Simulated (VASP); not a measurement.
Write the native input for VASP 6.6.1 that does the following.

| Item | Value |
| --- | --- |
| Task | single point |
| Functional | PBEsol |
| Potentials or basis | VASP PAW PBE potentials, release 64 (Al, Ni) |
| Cutoff | 520 eV |
| k mesh | 6 × 6 × 4 |
| Occupations | gaussian, width 0.1 eV |
| Spin | no spin polarisation |
| Dipole correction | no |
| Further INCAR settings | ALGO = Fast; EDIFF = 1e-06; NBANDS = 32 |

The structure of AlNi2 lies in POSCAR:

```
AlNi2
1.0
    3.8833997290      0.0035951518      0.0418942255
   -1.9385863717      3.3884637583     -0.0471705976
    0.0517010489     -0.0373684394      4.8005580549
Al Ni
2 4
Direct
    0.2941537104      0.6632884256      0.2007235568
    0.6449110229      0.3381219655      0.7998074840
    0.3446027989      0.6667203775      0.6613333698
    0.6806524236      0.3508336496      0.3190820269
    0.0036351624      0.0115259456      0.5067817283
   -0.0113019179     -0.0137502413      0.0178130097
```

These files were run (other wordings do the same):

INCAR

```
SYSTEM = AlNi2
PREC = Accurate ; ENCUT = 520
EDIFF = 1E-6 ; ISMEAR = 0
SIGMA = 0.1 ; LREAL = .False.
LASPH = .True. ; NELM = 60
ALGO = Fast ; ISIF = 2
LWAVE = .False. ; LCHARG = .False.
GGA = PS ; NBANDS = 32
```

KPOINTS

```
Automatic mesh
0
Gamma
  6 6 4
  0 0 0
```

Potentials or basis: VASP PAW PBE potentials, release 64 (Al, Ni).

Command:

```sh
$ cat potpaw_PBE.64/Al/POTCAR potpaw_PBE.64/Ni/POTCAR > POTCAR
$ mpirun -np 1 vasp_std > vasp.out
```

Results of the run:

| Property | Result |
| --- | --- |
| Pressure | 16.7 GPa |
| Largest force | 2.615 eV/Å |
| Band gap on the k mesh | zero (band 23 reaches 14.82 eV, above the bottom of band 24 at 10.49 eV) |

Caveat: the PAW data sets were made with another functional, which shifts forces and pressure a little.

It took 5 min on 1 thread of AMD EPYC 7R43 64-Core Processor (Zen 3) (shared host), peak memory 0.22 GiB.
